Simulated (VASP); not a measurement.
# NbP (I4_1md) in VASP: further runs

Runs on NbP. Level: PBEsol. Tasks: single point.

Everything below comes from runs of VASP 6.6.1. Logs are shortened: lines on timing, memory, paths and dates and some standing lists are left out, and cuts for length are marked.

## (1) The cell of the first run

Symmetry: I4_1md, No. 109, tetragonal system. The conventional cell has a = 3.211 Å, b = 3.211 Å, c = 10.625 Å, α = 90.00°, β = 90.00°, γ = 90.00°. Within 3.3 Å of Nb (site symmetry 2mm) lie 6 P at 2.42 Å and 8 Nb at 3.10 to 3.21 Å. Within 3.3 Å of P (site symmetry 2mm) lie 6 Nb at 2.42 Å and 8 P at 3.10 to 3.21 Å.

## (2) Single point, PBEsol (13.69 Å³/atom)

The input, INCAR:

```
PREC = Accurate
ENCUT = 520
EDIFF = 1E-7
ISMEAR = 0
SIGMA = 0.1
LREAL = False
LASPH = True
NELM = 80
ALGO = Normal
ISIF = 2
LWAVE = False
LCHARG = False
GGA = PS
NBANDS = 26
```

The input, KPOINTS:

```
Automatic mesh
0
Gamma
  18 18 18
```

The input, POSCAR:

```
NbP
1.0
   -1.6053884546      1.6053884546      5.3123032403
    1.6053884546     -1.6053884546      5.3123032403
    1.6053884546      1.6053884546     -5.3123032403
Nb P
2 2
Direct
    0.7513487101      0.7513487101      0.0000000000
    0.5013487101      1.0013487101      0.5000000000
    0.3312798649      0.3312798649      0.0000000000
    0.0812798649      0.5812798649      0.5000000000
```

Potentials or basis: VASP PAW PBE potentials, release 64 (Nb_sv, P).

On the command line:

```console
cat potpaw_PBE.64/Nb_sv/POTCAR potpaw_PBE.64/P/POTCAR > POTCAR
mpirun -np 1 vasp_std > vasp.out
```

OUTCAR:

```text
PREC = Accurate
   ENCUT = 520
   EDIFF = 1E-7
   ISMEAR = 0
   LREAL = False
   LASPH = True
   NELM = 80
   ISIF = 2
   GGA = PS

 ion  position               nearest neighbor table
   1  0.751  0.751  0.000-   4 2.42   4 2.42   3 2.42   3 2.42   3 2.42   3 2.42
   2  0.501  0.001  0.500-   3 2.42   3 2.42   4 2.42   4 2.42   4 2.42   4 2.42
   3  0.331  0.331  0.000-   2 2.42   2 2.42   1 2.42   1 2.42   1 2.42   1 2.42
   4  0.081  0.581  0.500-   1 2.42   1 2.42   2 2.42   2 2.42   2 2.42   2 2.42

  LATTYP: Found a body centered tetragonal cell.
 ALAT       =     3.2107769092
 C/A-ratio  =     3.3090453747

  Lattice vectors:

 A1 = (  -1.6053884546,   1.6053884546,   5.3123032403)
 A2 = (   1.6053884546,  -1.6053884546,   5.3123032403)
 A3 = (   1.6053884546,   1.6053884546,  -5.3123032403)

Analysis of symmetry for initial positions (statically):
=====================================================================
 Subroutine PRICEL returns:
 Original cell was already a primitive cell.

 Routine SETGRP: Setting up the symmetry group for a
 body centered tetragonal supercell.

 Subroutine GETGRP returns: Found  8 space group operations
 (whereof  4 operations were pure point group operations)
 out of a pool of 16 trial point group operations.

The static configuration has the point symmetry C_2v.
 The point group associated with its full space group is C_4v.

Analysis of symmetry for dynamics (positions and initial velocities):
=====================================================================
 Subroutine PRICEL returns:
 Original cell was already a primitive cell.

 Routine SETGRP: Setting up the symmetry group for a
 body centered tetragonal supercell.

 Subroutine GETGRP returns: Found  8 space group operations
 (whereof  4 operations were pure point group operations)
 out of a pool of 16 trial point group operations.

The dynamic configuration has the point symmetry C_2v.
 The point group associated with its full space group is C_4v.

 Subroutine INISYM returns: Found  8 space group operations
 (whereof  4 operations are pure point group operations),
 and found     1 'primitive' translations

----------------------------------------------------------------------------------------

                                     Primitive cell

  volume of cell :      54.7650

  direct lattice vectors                    reciprocal lattice vectors
    -1.605388455  1.605388455  5.312303240     0.000000000  0.311451100  0.094121133
     1.605388455 -1.605388455  5.312303240     0.311451100  0.000000000  0.094121133
     1.605388455  1.605388455 -5.312303240     0.311451100  0.311451100  0.000000000

  length of vectors
     5.777119516  5.777119516  5.777119516     0.325362222  0.325362222  0.440458370

  position of ions in fractional coordinates (direct lattice)
     0.751348710  0.751348710  0.000000000
     0.501348710  0.001348710  0.500000000
     0.331279865  0.331279865  0.000000000
     0.081279865  0.581279865  0.500000000

  ion indices of the primitive-cell ions
   primitive index   ion index
                 1           1
                 2           2
                 3           3
                 4           4

----------------------------------------------------------------------------------------

 KPOINTS: Automatic mesh

Automatic generation of k-mesh.
 Grid dimensions read from file:
 generate k-points for:   18   18   18

 Generating k-lattice:

  Cartesian coordinates                     Fractional coordinates (reciprocal lattice)
     0.000000000  0.017302839  0.005228952     0.055555556 -0.000000000  0.000000000
     0.017302839  0.000000000  0.005228952    -0.000000000  0.055555556  0.000000000
     0.017302839  0.017302839  0.000000000     0.000000000  0.000000000  0.055555556

  Length of vectors
     0.018075679  0.018075679  0.024469909

  Shift w.r.t. Gamma in fractional coordinates (k-lattice)
     0.000000000  0.000000000  0.000000000

 Subroutine IBZKPT returns following result:
 ===========================================

 Found    480 irreducible k-points:

 Following reciprocal coordinates:
            Coordinates               Weight
  0.000000  0.000000  0.000000      1.000000
  0.055556 -0.000000  0.000000      8.000000
  0.111111 -0.000000  0.000000      8.000000
  0.166667  0.000000  0.000000      8.000000
  0.222222  0.000000 -0.000000      8.000000
  0.277778  0.000000 -0.000000      8.000000
[... 16 lines left out ...]
 -0.277778  0.055556  0.000000     16.000000
 -0.222222  0.055556  0.000000     16.000000
 [... further k-points ...]
   k-points           NKPTS =    480   k-points in BZ     NKDIM =    480   number of bands    NBANDS=     26
   number of dos      NEDOS =    301   number of ions     NIONS =      4
   total plane-waves  NPLWV = 110592
   dimension x,y,z NGX =    48 NGY =   48 NGZ =   48
   dimension x,y,z NGXF=    96 NGYF=   96 NGZF=   96
   ions per type =               2   2
   NGX,Y,Z   is equivalent  to a cutoff of  13.81, 13.81, 13.81 a.u.
   NGXF,Y,Z  is equivalent  to a cutoff of  27.63, 27.63, 27.63 a.u.
 SYSTEM =  unknown system
   PREC   = accura    normal or accurate (medium, high low for compatibility)
   ISTART =      0    job   : 0-new  1-cont  2-samecut
   ICHARG =      2    charge: 1-file 2-atom 10-const
   ISPIN  =      1    spin polarized calculation?
   LNONCOLLINEAR =      F non collinear calculations
   LSORBIT =      F    spin-orbit coupling
   LASPH  =      T    aspherical Exc in radial PAW
   ENCUT  =  520.0 eV  38.22 Ry    6.18 a.u.  10.74 10.74 10.74*2*pi/ulx,y,z
   NELM   =     80;   NELMIN=  2; NELMDL= -5     # of ELM steps
   EDIFF  = 0.1E-06   stopping-criterion for ELM
   LREAL  =      F    real-space projection
   EDIFFG = 0.1E-05   stopping-criterion for IOM
   NSW    =      0    number of steps for IOM
   IBRION =     -1    ionic relax: 0-MD 1-quasi-New 2-CG
   NFREE  =      0    steps in history (QN), initial steepest desc. (CG)
   ISIF   =      2    stress and relaxation
   ISYM   =      2    0-nonsym 1-usesym 2-fastsym
   POTIM  = 0.5000    time-step for ionic-motion
   TEBEG  =    0.0;   TEEND  =   0.0 temperature during run
   PSTRESS=    0.0 pullay stress
   NELECT =      36.0000    total number of electrons
   NUPDOWN=      -1.0000    fix difference up-down
   EMIN   =  10.00;   EMAX   =-10.00  energy-range for DOS
   EFERMI =   0.00;   METHOD = LEGACY
   ISMEAR =     0;   SIGMA  =   0.10  broadening in eV -4-tet -1-fermi 0-gaus
   EFERMI_NEDOS =   21; number of points for ismear=-14 and -15
   IALGO  =     38    algorithm
   IMIX   =      4    mixing-type and parameters
     AMIX     =   0.40;   BMIX     =  1.00
     AMIX_MAG =   1.60;   BMIX_MAG =  1.00
  volume/ion in A,a.u.               =      13.69        92.39
  Fermi-wavevector in a.u.,A,eV,Ry     =   1.423447  2.689925 27.568142  2.026201
  Thomas-Fermi vector in A             =   2.544044
   LORBIT       =      0    0 simple, 1 ext, 2 COOP (PROOUT), +10 PAW based schemes
   GGA     = PS    functional components
   LHFCALC =     F    Hartree Fock is set to
   AEXX    =    0.0000 exact exchange contribution
   IVDW    =     0    specifies the selected vdW correction
   LEPSILON=     F    determine dielectric tensor
   LRPA    =     F    only Hartree local field effects (RPA)
 non-spin polarized calculation
 Gauss-broadening in eV      SIGMA  =   0.10
  energy-cutoff  :      520.00
  volume of cell :       54.77
 maximum number of plane-waves:      1494
 NGX is ok and might be reduce to    48

 number of electron      36.0000000 magnetization

 Free energy of the ion-electron system (eV)
  ---------------------------------------------------
  ext. energy  EPLUGINS =         0.00000000
  ---------------------------------------------------
  free energy    TOTEN  =       -37.15405715 eV

  energy without entropy =      -37.15234233  energy(sigma->0) =      -37.15319974

 E-fermi :  12.7442     XC(G=0): -12.9080

 val. band max:       12.7439273207   @ k =  -0.1111   0.3333   0.1111
 cond. band min:      12.7519095485   @ k =  -0.0556   0.3889   0.0556
 fundamental gap:      0.0079822277
 Fermi energy:        12.7441801512

 k-point     1 :       0.0000    0.0000    0.0000
  band No.  band energies     occupation
      1     -41.6274      2.00000
      2     -41.5337      2.00000
      3     -18.2173      2.00000
      4     -17.7873      2.00000
      5     -17.7873      2.00000
      6     -17.5862      2.00000
[... 18 lines left out ...]
     25      17.5241      0.00000
     26      17.5241      0.00000

 k-point     2 :       0.0556   -0.0000    0.0000
  band No.  band energies     occupation
      1     -41.6259      2.00000
      2     -41.5333      2.00000
      3     -18.2118      2.00000
      4     -17.8023      2.00000
      5     -17.7863      2.00000
      6     -17.6006      2.00000
[... 18 lines left out ...]
     25      17.5458      0.00000
     26      17.7248      0.00000

 k-point     3 :       0.1111   -0.0000    0.0000
  band No.  band energies     occupation
      1     -41.6214      2.00000
      2     -41.5320      2.00000
      3     -18.1964      2.00000
      4     -17.8448      2.00000
      5     -17.7833      2.00000
      6     -17.6405      2.00000
[... 18 lines left out ...]
     25      17.7889      0.00000
     26      18.2372      0.00000

 k-point     4 :       0.1667    0.0000    0.0000
  band No.  band energies     occupation
      1     -41.6144      2.00000
      2     -41.5303      2.00000
      3     -18.1746      2.00000
      4     -17.9070      2.00000
      5     -17.7787      2.00000
      6     -17.6984      2.00000
[... 18 lines left out ...]
     25      18.2140      0.00000
     26      18.9042      0.00000
[... 496 lines left out ...]
      1     -41.5862      2.00000
      2     -41.5236      2.00000
      3     -18.2065      2.00000
      4     -18.0336      2.00000
      5     -17.8741      2.00000
      6     -17.7737      2.00000
[... 18 lines left out ...]
     25      18.6655      0.00000
     26      20.5496      0.00000

 k-point    23 :      -0.2778    0.0556    0.0000
  band No.  band energies     occupation
      1     -41.5957      2.00000
      2     -41.5248      2.00000
      3     -18.1634      2.00000
      4     -18.0191      2.00000
      5     -17.8300      2.00000
      6     -17.7795      2.00000
[... 18 lines left out ...]
     25      18.8876      0.00000
     26      20.0473      0.00000

 k-point    24 :      -0.2222    0.0556    0.0000
  band No.  band energies     occupation
      1     -41.6053      2.00000
      2     -41.5267      2.00000
      3     -18.1584      2.00000
      4     -17.9716      2.00000
      5     -17.7861      2.00000
      6     -17.7656      2.00000
[... 18 lines left out ...]
     25      18.7205      0.00000
     26      19.4757      0.00000

 [... further k-points ...]

------------------------ aborting loop because EDIFF is reached ----------------------------------------

  FORCE on cell =-STRESS in cart. coord.  units (eV):
  Direction    XX          YY          ZZ          XY          YZ          ZX
  --------------------------------------------------------------------------------------
  -------------------------------------------------------------------------------------
  Total       11.2444627     11.2444627     11.2660979      0.0000000      0.0000000      0.0000000
  in kB      328.9623302    328.9623302    329.5952811      0.0000000      0.0000000      0.0000000
  external PRESSURE =     329.1733138 kB  Pullay stress =       0.0000000 kB

 VOLUME and BASIS-vectors are now :
 -----------------------------------------------------------------------------
  energy-cutoff  :      520.00
  volume of cell :       54.77
      direct lattice vectors                 reciprocal lattice vectors
    -1.605388455  1.605388455  5.312303240     0.000000000  0.311451100  0.094121133
     1.605388455 -1.605388455  5.312303240     0.311451100  0.000000000  0.094121133
     1.605388455  1.605388455 -5.312303240     0.311451100  0.311451100  0.000000000

 POSITION                                       TOTAL-FORCE (eV/Angst)
 -----------------------------------------------------------------------------------
      0.00000      0.00000      7.98278         0.000000      0.000000      0.003728
      0.00000      1.60539      0.01433        -0.000000     -0.000000      0.003728
      0.00000      0.00000      3.51972        -0.000000     -0.000000     -0.003728
      1.60539      0.00000      0.86357         0.000000      0.000000     -0.003728
 -----------------------------------------------------------------------------------
    total drift:                               -0.000000     -0.000000      0.000048

  FREE ENERGIE OF THE ION-ELECTRON SYSTEM (eV)
  ---------------------------------------------------
  free  energy   TOTEN  =       -37.1540571519 eV

  energy  without entropy=      -37.1523423255  energy(sigma->0) =      -37.15319974
```

Run time: 18 min. Hardware: 1 thread of Intel Xeon 6975P-C (Granite Rapids), shared host; peak memory 0.71 GiB.

Results:

* Free energy: -37.1541 eV
* Pressure: 32.9 GPa
* Largest force: 0.004 eV/Å
* Band gap on the k mesh: zero (bands 18 and 19 overlap by 0.05 eV)

Forces on the atoms (eV/Å):
```
Nb   0.000  0.000  0.004
Nb   0.000  0.000  0.004
P    0.000  0.000 -0.004
P    0.000  0.000 -0.004
```

Caveat: the cell stands under pressure; the PAW data sets were made with another functional, which shifts forces and pressure a little.

(Part 1 of 3 ends here.)

The gap in the log of VASP goes by the Fermi energy; the results here count the filled bands.